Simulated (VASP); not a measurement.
HfB2:

```
Hf B
1.0
     3.14000    0.00000    0.00000
    -1.57000    2.71932    0.00000
     0.00000    0.00000    3.48000
Hf B
1 2
Direct
  0.00000 0.00000 0.00000
  0.33333 0.66667 0.50000
  0.66667 0.33333 0.50000
```

Base run:

```yaml
Program: VASP 6.6.1
Functional: revPBE
Potentials_or_basis: VASP PAW PBE potentials, release 64 (Hf_pv, B)
Cutoff: 500 eV
k_mesh: 11 × 11 × 9
Occupations: fermi-dirac, width 0.15 eV
Spin: no spin polarisation
```

Its results: band gap on the k mesh zero (bands 8 and 9 overlap by 1.30 eV); pressure 4.1 GPa.

**Question.** The run is repeated on the same cell with these changes: functional from revPBE to PBEsol. What comes out?

**Answer.** Band gap on the k mesh zero (bands 8 and 9 overlap by 1.29 eV); pressure -4.4 GPa.

PBEsol binds more tightly than revPBE, so the same cell stands under less pressure.

Caveats: the PAW data sets were made with another functional, which shifts forces and pressure a little; spin-orbit coupling is left out, which moves the levels of the heavy elements; the cell stands under pressure (at least some runs); the cell stands under tension (at least some runs).

Wall time of the runs with 3 atoms in the input: revPBE single point, 19 s; PBEsol single point, 25 s. They ran on one MPI rank of Intel Xeon 8481C. Launch command: `mpirun -np 1 vasp_std > vasp.out`. Each time covers all that its run computed. The hosts were shared with other jobs.
